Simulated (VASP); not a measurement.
Set up this calculation in VASP 6.6.1, as the native input.

* Task: single point
* Functional: PBEsol
* Potentials or basis: VASP PAW PBE potentials, release 64 (Cu)
* Cutoff: 520 eV
* k mesh: 24 × 24 × 24
* Occupations: gaussian, width 0.15 eV
* Spin: no spin polarisation
* Dipole correction: no
* Further INCAR settings: ALGO = Normal; EDIFF = 1e-06; NBANDS = 12

The structure of Cu lies in POSCAR:

```
Cu
1.0
    0.0000000000      1.7932892058      1.6179055215
    1.7932892058      0.0000000000      1.6179055215
    1.7932892058      1.7932892058      0.0000000000
Cu
1
Direct
    0.0000000000      0.0000000000      0.0000000000
```

These files were run (other wordings do the same):

INCAR

```
  PREC = Accurate
  ENCUT = 520
  EDIFF = 1E-6
  ISMEAR = 0
  SIGMA = 0.15
  LREAL = False
  LASPH = True
  NELM = 100
  ALGO = Normal
  ISIF = 2
  LWAVE = False
  LCHARG = True
  GGA = PS
  LELF = True
  LVHAR = True
  NBANDS = 12
```

KPOINTS

```
Automatic mesh
0
Gamma
  24 24 24
```

Potentials or basis: VASP PAW PBE potentials, release 64 (Cu).

Run with:

```console
$ cat potpaw_PBE.64/Cu/POTCAR > POTCAR
$ mpirun -np 1 vasp_std > vasp.out
```

Results of the run:

* Pressure: 18.4 GPa
* Band gap on the k mesh: zero (an odd number of electrons rules out a gap without spin polarisation)

Caveat: the cell stands under pressure; the PAW data sets were made with another functional, which shifts forces and pressure a little.

Wall time 2.9 min on 1 thread of Intel Xeon 8259CL (shared host), peak memory 0.24 GiB.
